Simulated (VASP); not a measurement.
HPbNO4: single point with PBE

The system is HPbNO4.

```
H Pb N O
1.0
     3.85404    0.14384    0.09012
    -0.25320    5.52698    0.16471
    -0.48197   -1.92720    5.72025
H Pb N O
1 1 1 4
Direct
  0.10026 0.64925 0.55171
  0.61116 0.52072 0.15078
  0.91394 0.96360 0.95659
  0.01112 0.14146 0.88089
  0.72251 0.01339 0.13098
  0.00230 0.73614 0.86816
  0.11602 0.59334 0.38058
```

```
Program             : VASP 6.6.1
Task                : single point
Functional          : PBE
Potentials or basis : VASP PAW PBE potentials, release 64 (H, Pb_d, N, O)
Cutoff              : 520 eV
k mesh              : 3 × 2 × 2
Occupations         : fermi-dirac, width 0.05 eV
Spin                : no spin polarisation
```

```yaml
Pressure: -1.3 GPa
Largest_force: 0.729 eV/Å
Band_gap_on_the_k_mesh: 3.00 eV (least direct gap 3.09 eV)
```

Forces on the atoms (eV/Å):
```
H    0.123  0.058 -0.637
Pb  -0.072  0.004  0.198
N   -0.250  0.109  0.529
O   -0.008 -0.432 -0.074
O    0.419 -0.093 -0.589
O   -0.145  0.388  0.128
O   -0.067 -0.035  0.446
```

Stress tensor (GPa, compression positive):
```
-0.95  0.12  0.83
 0.12 -1.17 -0.11
 0.83 -0.11 -1.90
```

Levels at points of the mesh, in eV from the valence-band top:
| k point | band 20 | band 21 | band 22 | band 23 | band 24 | band 25 |
| --- | --- | --- | --- | --- | --- | --- |
| (0.00, 0.00, 0.00) | -1.33 | -0.61 | -0.45 | 3.29 | 4.42 | 5.87 |
| (0.00, 0.50, 0.00) | -1.13 | -0.78 | -0.60 | 3.34 | 4.38 | 4.70 |
| (0.00, 0.00, 0.50) | -1.20 | -0.65 | -0.42 | 3.15 | 3.81 | 5.85 |
| (0.00, 0.50, 0.50) | -0.97 | -0.71 | -0.61 | 3.32 | 4.08 | 4.70 |

Wall time 32 s on 1 thread of Intel Xeon 8481C (shared host), peak memory 0.25 GiB.

Caveat: the k points lie up to 0.59 Å⁻¹ apart; spin-orbit coupling is left out, which moves the levels of the heavy elements. A k mesh can miss the band edges.
